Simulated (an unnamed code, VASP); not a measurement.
## One calculation of Sc2B2Sb, two programs

```
Sc B Sb
1.0
     4.34689    0.00000    0.00000
    -2.17344    3.76451    0.00000
     0.00000    0.00000    6.12000
Sc B Sb
2 2 1
Direct
  0.33333 0.66667 0.50000
  0.66667 0.33333 0.50000
  0.00000 0.00000 0.63224
  0.00000 0.00000 0.36776
  0.00000 0.00000 0.00000
```

Alike in both runs: functional PBE; k mesh 6 × 6 × 4; occupations gaussian, width 0.1 eV; no spin polarisation.

The unnamed code relaxed the structure, and its values are those at the end. VASP's run is a single point on that final structure, the one shown.

|  | VASP | unnamed code |
| --- | --- | --- |
| version | VASP 6.6.1 | unnamed code |
| potentials or method | VASP PAW PBE potentials, release 64 (Sc_sv, B, Sb) | scalar-relativistic, plane waves, PAW |
| plane-wave cutoff (eV) | 520 | 420 |
| valence electrons in the cell | 33 | 43 |

```csv
,VASP,unnamed code,unnamed code less VASP
gap on the k mesh at the Fermi level (eV),none,none,-
pressure (GPa),0.3,0.1,-0.25
rms of the force components (eV/Å),0.003,0.011,+0.0077
```

A gap of «none» marks a metal or a gap that the smearing closes. With one functional, cell and mesh, what is left measures potentials, basis and numerics. VASP's potentials hold 33 valence electrons a cell and the unnamed code's 43, so a difference there can come from the potentials and not from the codes.

Spin-orbit coupling is off throughout.

Run times:

|  | unnamed code | VASP |
| --- | --- | --- |
| wall time | 23 s | not given |
| run on | 1 thread | 1 core |
| processor | Arm Neoverse V2 | Intel Xeon 6975P-C (Granite Rapids) |
| launch command | `dft run input.yaml --threads 1 --pin off --max-ram 2560MiB --backend cpu --events-out ev --progress --plain --runs-dir out` | `mpirun -np 1 vasp_std > vasp.out` |

Each run was timed once on a shared host, so it is rough. The unnamed code's time covers its whole relaxation, of 6 steps. The unnamed code was a development build.
